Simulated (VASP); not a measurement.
# Pt (Fm-3m) in VASP: further runs

Pt is run at these levels: PBE; tasks: relaxation of cell and atoms, single point.

Program: VASP 6.6.1. These are calculated values, not measurements. Logs are shortened: lines on timing, memory, paths and dates and some standing lists are left out, and cuts for length are marked.

## Step 1: The cell of the first run

It takes space group Fm-3m (No. 225, cubic). The conventional cell has a = 3.525 Å, b = 3.525 Å, c = 3.525 Å, α = 90.00°, β = 90.00°, γ = 90.00°. Within 3.3 Å of Pt (site symmetry m-3m) lie 12 Pt at 2.49 Å.

## Step 2: Relaxation of cell and atoms, PBE, target pressure 241 GPa, at which the enthalpy is minimised

INCAR reads:

```
SYSTEM = Pt
PREC = Accurate
ENCUT = 500
EDIFF = 1E-7
ISMEAR = 0
SIGMA = 0.1
LREAL = .False.
LASPH = .True.
NELM = 120
ALGO = Normal
ISIF = 3
LWAVE = .False.
LCHARG = .False.
GGA = PE
IBRION = 2
NSW = 50
EDIFFG = -0.003
PSTRESS = 2410.0
GGA_COMPAT = .False.
NELMIN = 4
```

KPOINTS reads:

```
regular mesh
0
Gamma
  20 20 20
  0 0 0
```

POSCAR reads:

```
Pt
1.0
    0.0000000000      1.7627335105      1.7627335105
    1.7627335105      0.0000000000      1.7627335105
    1.7627335105      1.7627335105      0.0000000000
Pt
1
Direct
    0.0000000000      0.0000000000      0.0000000000
```

Potentials or basis: VASP PAW PBE potentials, release 64 (Pt).

Started as:

```sh
cat potpaw_PBE.64/Pt/POTCAR > POTCAR
mpirun -np 1 vasp_std > vasp.out
```

OUTCAR:

```text
SYSTEM = Pt
   PREC = Accurate
   ENCUT = 500
   EDIFF = 1E-7
   ISMEAR = 0
   LREAL = .False.
   LASPH = .True.
   NELM = 120
   ISIF = 3
   GGA = PE
   IBRION = 2
   NSW = 50
   EDIFFG = -0.003
   PSTRESS = 2410.0
   NELMIN = 4

 ion  position               nearest neighbor table
   1  0.000  0.000  0.000-

  LATTYP: Found a face centered cubic cell.
 ALAT       =     3.5254670210

  Lattice vectors:

 A1 = (   0.0000000000,   1.7627335105,   1.7627335105)
 A2 = (   1.7627335105,   0.0000000000,   1.7627335105)
 A3 = (   1.7627335105,   1.7627335105,   0.0000000000)

Analysis of symmetry for initial positions (statically):
=====================================================================
 Subroutine PRICEL returns:
 Original cell was already a primitive cell.

 Routine SETGRP: Setting up the symmetry group for a
 face centered cubic supercell.

 Subroutine GETGRP returns: Found 48 space group operations
 (whereof 48 operations were pure point group operations)
 out of a pool of 48 trial point group operations.

The static configuration has the point symmetry O_h .

Analysis of symmetry for dynamics (positions and initial velocities):
=====================================================================
 Subroutine PRICEL returns:
 Original cell was already a primitive cell.

 Routine SETGRP: Setting up the symmetry group for a
 face centered cubic supercell.

 Subroutine GETGRP returns: Found 48 space group operations
 (whereof 48 operations were pure point group operations)
 out of a pool of 48 trial point group operations.

The dynamic configuration has the point symmetry O_h .

 Subroutine INISYM returns: Found 48 space group operations
 (whereof 48 operations are pure point group operations),
 and found     1 'primitive' translations

----------------------------------------------------------------------------------------

                                     Primitive cell

  volume of cell :      10.9544

  direct lattice vectors                    reciprocal lattice vectors
     0.000000000  1.762733510  1.762733510    -0.283650363  0.283650363  0.283650363
     1.762733510  0.000000000  1.762733510     0.283650363 -0.283650363  0.283650363
     1.762733510  1.762733510  0.000000000     0.283650363  0.283650363 -0.283650363

  length of vectors
     2.492881637  2.492881637  2.492881637     0.491296840  0.491296840  0.491296840

  position of ions in fractional coordinates (direct lattice)
     0.000000000  0.000000000  0.000000000

  ion indices of the primitive-cell ions
   primitive index   ion index
                 1           1

----------------------------------------------------------------------------------------

 KPOINTS: regular mesh

Automatic generation of k-mesh.
 Grid dimensions read from file:
 generate k-points for:   20   20   20

 Generating k-lattice:

  Cartesian coordinates                     Fractional coordinates (reciprocal lattice)
    -0.014182518  0.014182518  0.014182518     0.050000000  0.000000000  0.000000000
     0.014182518 -0.014182518  0.014182518     0.000000000  0.050000000  0.000000000
     0.014182518  0.014182518 -0.014182518     0.000000000  0.000000000  0.050000000

  Length of vectors
     0.024564842  0.024564842  0.024564842

  Shift w.r.t. Gamma in fractional coordinates (k-lattice)
     0.000000000  0.000000000  0.000000000

 Subroutine IBZKPT returns following result:
 ===========================================

 Found    256 irreducible k-points:

 Following reciprocal coordinates:
            Coordinates               Weight
  0.000000  0.000000  0.000000      1.000000
  0.050000  0.000000  0.000000      8.000000
  0.100000  0.000000  0.000000      8.000000
  0.150000  0.000000  0.000000      8.000000
  0.200000  0.000000  0.000000      8.000000
  0.250000  0.000000  0.000000      8.000000
[... 16 lines left out ...]
 -0.400000  0.050000  0.000000     24.000000
 -0.350000  0.050000  0.000000     24.000000
 [... further k-points ...]
   k-points           NKPTS =    256   k-points in BZ     NKDIM =    256   number of bands    NBANDS=      9
   number of dos      NEDOS =    301   number of ions     NIONS =      1
   total plane-waves  NPLWV =   5832
   dimension x,y,z NGX =    18 NGY =   18 NGZ =   18
   dimension x,y,z NGXF=    36 NGYF=   36 NGZF=   36
   ions per type =               1
   NGX,Y,Z   is equivalent  to a cutoff of  12.00, 12.00, 12.00 a.u.
   NGXF,Y,Z  is equivalent  to a cutoff of  24.01, 24.01, 24.01 a.u.
 SYSTEM =  Pt
   PREC   = accura    normal or accurate (medium, high low for compatibility)
   ISTART =      0    job   : 0-new  1-cont  2-samecut
   ICHARG =      2    charge: 1-file 2-atom 10-const
   ISPIN  =      1    spin polarized calculation?
   LNONCOLLINEAR =      F non collinear calculations
   LSORBIT =      F    spin-orbit coupling
   LASPH  =      T    aspherical Exc in radial PAW
   ENCUT  =  500.0 eV  36.75 Ry    6.06 a.u.   4.55  4.55  4.55*2*pi/ulx,y,z
   NELM   =    120;   NELMIN=  4; NELMDL= -5     # of ELM steps
   EDIFF  = 0.1E-06   stopping-criterion for ELM
   LREAL  =      F    real-space projection
   EDIFFG = -.3E-02   stopping-criterion for IOM
   NSW    =     50    number of steps for IOM
   IBRION =      2    ionic relax: 0-MD 1-quasi-New 2-CG
   NFREE  =      1    steps in history (QN), initial steepest desc. (CG)
   ISIF   =      3    stress and relaxation
   ISYM   =      2    0-nonsym 1-usesym 2-fastsym
   POTIM  = 0.5000    time-step for ionic-motion
   TEBEG  =    0.0;   TEEND  =   0.0 temperature during run
   PSTRESS= 2410.0 pullay stress
   NELECT =      10.0000    total number of electrons
   NUPDOWN=      -1.0000    fix difference up-down
   EMIN   =  10.00;   EMAX   =-10.00  energy-range for DOS
   EFERMI =   0.00;   METHOD = LEGACY
   ISMEAR =     0;   SIGMA  =   0.10  broadening in eV -4-tet -1-fermi 0-gaus
   EFERMI_NEDOS =   21; number of points for ismear=-14 and -15
   IALGO  =     38    algorithm
   IMIX   =      4    mixing-type and parameters
     AMIX     =   0.40;   BMIX     =  1.00
     AMIX_MAG =   1.60;   BMIX_MAG =  1.00
  volume/ion in A,a.u.               =      10.95        73.92
  Fermi-wavevector in a.u.,A,eV,Ry     =   1.588101  3.001076 34.314783  2.522065
  Thomas-Fermi vector in A             =   2.687157
   LORBIT       =      0    0 simple, 1 ext, 2 COOP (PROOUT), +10 PAW based schemes
   GGA     = PE    functional components
   LHFCALC =     F    Hartree Fock is set to
   AEXX    =    0.0000 exact exchange contribution
   IVDW    =     0    specifies the selected vdW correction
   LEPSILON=     F    determine dielectric tensor
   LRPA    =     F    only Hartree local field effects (RPA)
 conjugate gradient relaxation of ions
 non-spin polarized calculation
 Gauss-broadening in eV      SIGMA  =   0.10
  energy-cutoff  :      500.00
  volume of cell :       10.95
 maximum number of plane-waves:       295
   NGX =  9   NGY =  9   NGZ =  9

--------------------------------------- Ionic step        1  -------------------------------------------

 number of electron      10.0000001 magnetization

 Free energy of the ion-electron system (eV)
  ---------------------------------------------------
  ext. energy  EPLUGINS =         0.00000000
  ---------------------------------------------------
  free energy    TOTEN  =        -3.80799203 eV

  energy without entropy =       -3.80321012  energy(sigma->0) =       -3.80560108

------------------------ aborting loop because EDIFF is reached ----------------------------------------

  FORCE on cell =-STRESS in cart. coord.  units (eV):
  Direction    XX          YY          ZZ          XY          YZ          ZX
  --------------------------------------------------------------------------------------
  -------------------------------------------------------------------------------------
  Total       15.5227625     15.5227625     15.5227625     -0.0000000      0.0000000      0.0000000
  in kB     2270.3332886   2270.3332886   2270.3332886     -0.0000000      0.0000000      0.0000000
  external PRESSURE =    -139.6667114 kB  Pullay stress =    2410.0000000 kB
[... 207 lines left out ...]
  enthalpy is  TOTEN    =        12.6643764560 eV   P V=       16.3122769317

--------------------------------------- Ionic step        7  -------------------------------------------

 number of electron      10.0000000 magnetization

 Free energy of the ion-electron system (eV)
  ---------------------------------------------------
  ext. energy  EPLUGINS =         0.00000000
  ---------------------------------------------------
  free energy    TOTEN  =        -3.63020422 eV

  energy without entropy =       -3.62551346  energy(sigma->0) =       -3.62785884

 E-fermi :  18.9649     XC(G=0): -15.5455

 val. band max:       18.9637615135   @ k =   0.4500   0.4500   0.0000
 cond. band min:      18.9714098818   @ k =  -0.4000   0.3500   0.1000
 fundamental gap:      0.0076483682
 Fermi energy:        18.9648636388

 k-point     1 :       0.0000    0.0000    0.0000
  band No.  band energies     occupation
      1       4.4403      2.00000
      2      12.4946      2.00000
      3      12.4946      2.00000
      4      12.4946      2.00000
      5      16.1763      2.00000
      6      16.1763      2.00000
      7      31.7787      0.00000
      8      38.7804      0.00000
      9      38.7804      0.00000
[... 265 lines left out ...]
 k-point    24 :      -0.3500    0.0500    0.0000
  band No.  band energies     occupation
      1       7.5827      2.00000
      2      12.5430      2.00000
      3      12.6860      2.00000
      4      14.1610      2.00000
      5      17.5327      2.00000
      6      18.6824      1.99994
      7      30.2141      0.00000
      8      34.0583      0.00000
      9      41.3865      0.00000

 [... further k-points ...]

------------------------ aborting loop because EDIFF is reached ----------------------------------------

  FORCE on cell =-STRESS in cart. coord.  units (eV):
  Direction    XX          YY          ZZ          XY          YZ          ZX
  --------------------------------------------------------------------------------------
  -------------------------------------------------------------------------------------
  Total       16.2956158     16.2956158     16.2956158      0.0000000      0.0000000      0.0000000
  in kB     2410.1609062   2410.1609062   2410.1609062      0.0000000      0.0000000      0.0000000
  external PRESSURE =       0.1609062 kB  Pullay stress =    2410.0000000 kB
[... 16 lines left out ...]
  FREE ENERGIE OF THE ION-ELECTRON SYSTEM (eV)
  ---------------------------------------------------
  free  energy   TOTEN  =        -3.6302042214 eV

  energy  without entropy=       -3.6255134634  energy(sigma->0) =       -3.62785884

  enthalpy is  TOTEN    =        12.6643236861 eV   P V=       16.2945279075

 reached required accuracy - stopping structural energy minimisation
```

It took 74 s on 1 thread of Intel Xeon (Emerald Rapids), shared host; peak memory 0.15 GiB.

Results:

- Free energy: -3.6302 eV
- Relaxed volume: 10.83 Å³/atom
- Relaxed cell: a = 2.484 Å, b = 2.484 Å, c = 2.484 Å, α = 60.00°, β = 60.00°, γ = 60.00°
- Space group after relaxing (to 0.1 Å): Fm-3m (No. 225)
- Energy change on relaxing (the run minimises the enthalpy): +177.8 meV/atom
- Ionic steps: 7
- Pressure after relaxing: 241.0 GPa
- Band gap on the k mesh: zero (bands 5 and 6 overlap by 4.01 eV)

The path:
| step | energy change (eV) | largest force (eV/Å) | pressure (GPa) | volume (Å³) |
| --- | --- | --- | --- | --- |
| 1 | 0.0000 | 0.0000 | 227.03 | 10.95 |
| 2 | 2.9624 | 0.0000 | 454.65 | 9.51 |
| 3 | 0.1645 | 0.0000 | 239.98 | 10.84 |
| 4 | 0.1758 | 0.0000 | 240.86 | 10.83 |
| 5 | 0.1794 | 0.0000 | 241.15 | 10.83 |
| 6 | 0.1601 | 0.0000 | 239.64 | 10.84 |
| 7 | 0.1778 | 0.0000 | 241.02 | 10.83 |

Final structure:
```
Pt
1.0
     0.00000    1.75618    1.75618
     1.75618    0.00000    1.75618
     1.75618    1.75618    0.00000
Pt
1
Cartesian
  0.0000 0.0000 0.0000
```

Caveat: the cell is relaxed towards a set pressure, so the run minimises the enthalpy, not the energy; spin-orbit coupling is left out, which moves the levels of the heavy elements.

## Step 3: Single point, PBE

This run uses another cell than the first one, of 10.82 Å³/atom.

INCAR reads:

```
PREC = Accurate
ENCUT = 500
EDIFF = 1E-6
ISMEAR = 0
SIGMA = 0.1
LREAL = F
LASPH = T
NELM = 120
ALGO = Normal
ISIF = 2
LWAVE = F
LCHARG = F
GGA = PE
NBANDS = 11
GGA_COMPAT = F
```

KPOINTS reads:

```
regular mesh
0
Gamma
  20 20 20
```

POSCAR reads:

```
Pt
1.0
    0.0000000000      1.7555236084      1.7555236084
    1.7555236084      0.0000000000      1.7555236084
    1.7555236084      1.7555236084      0.0000000000
Pt
1
Direct
    0.0000000000      0.0000000000      0.0000000000
```

Potentials or basis: VASP PAW PBE potentials, release 64 (Pt).

Started as:

```sh
cat potpaw_PBE.64/Pt/POTCAR > POTCAR
mpirun -np 1 vasp_std > vasp.out
```

Wall time 29 s (1 thread of Intel Xeon (Emerald Rapids), shared host); peak memory 0.14 GiB.

Results (log left out):

| Property | Result |
| --- | --- |
| Free energy | -3.6118 eV |
| Pressure | 242.4 GPa |
| Band gap on the k mesh | zero (bands 5 and 6 overlap by 4.01 eV) |

Levels at points of the mesh, in eV from the Fermi level:
```
           k point  band 2  band 3  band 4  band 5  band 6  band 7  band 8  band 9
(0.00, 0.00, 0.00)   -6.48   -6.48   -6.48   -2.79   -2.79   12.80   19.81   19.81
(0.50, 0.00, 0.00)   -6.66   -6.66   -1.86    0.12    0.12    9.05   12.55   20.78
(0.50, 0.50, 0.00)  -11.11    0.08    0.95    0.95    1.28   12.30   12.30   13.34
```

Caveat: the cell stands under pressure; spin-orbit coupling is left out, which moves the levels of the heavy elements.
